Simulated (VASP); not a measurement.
Runs of VASP 6.6.1 on Mg. The structure is that of space group Im-3m (No. 229), or close to it. The cells are those of the table. 

| task | level | potentials or basis | cell | cutoff (eV) | gap on the mesh (eV) | pressure (GPa) |
| --- | --- | --- | --- | --- | --- | --- |
| electric field gradients | PBE | VASP PAW PBE potentials, release 64 (Mg) | a = 3.124 Å, angles 109.5°, 1 atom | 520 | none | -0.8 |
| electric field gradients | PBE | VASP PAW PBE potentials, release 64 (Mg) | a = 3.104 Å, angles 109.5°, 1 atom | 520 | none | (b) |
| single point | PBE | VASP PAW PBE potentials, release 64 (Mg) | a = 3.144 Å, angles 109.5°, 1 atom | 520 | none | -1.4 |
| single point | PBE | VASP PAW PBE potentials, release 64 (Mg) | a = 3.124 Å, angles 109.5°, 1 atom | 520 | none | -0.8 |
| single point | LDA | VASP PAW LDA potentials, release 64 (Mg) | a = 3.104 Å, angles 109.5°, 1 atom | 600 | none | -2.4 |
| electric field gradients | PBEsol | VASP PAW PBE potentials, release 64 (Mg) | a = 3.104 Å, angles 109.5°, 1 atom | 520 | none | -0.7 |
| electric field gradients | PBE | VASP PAW PBE potentials, release 64 (Mg) | a = 3.062 Å, angles 109.5°, 1 atom | 520 | none | 1.4 |
| single point | PBE | VASP PAW PBE potentials, release 64 (Mg) | a = 3.083 Å, angles 109.5°, 1 atom | 520 | none | (a) |

Alike in all rows: no spin polarisation; k mesh 13 × 13 × 13; smearing fermi-dirac 0.05 eV.

Q: Estimate the missing entries.

A: (a) 0.6; (b) -0.1.

Caveats: the PAW data sets were made with another functional, which shifts forces and pressure a little (some runs).

A gap of «none» marks levels without a gap at the run's occupations.

Time and hardware: 8 timed runs behind this took 12 to 25 s of wall time each (median 16 s), on one MPI rank of Intel Xeon 8259CL. Of these: PBE single point (3 runs), 12 s each; LDA single point, 25 s. Launch command: `mpirun -np 1 vasp_std > vasp.out`. This isn't a like-for-like benchmark. The hosts were shared, so the times are rough.
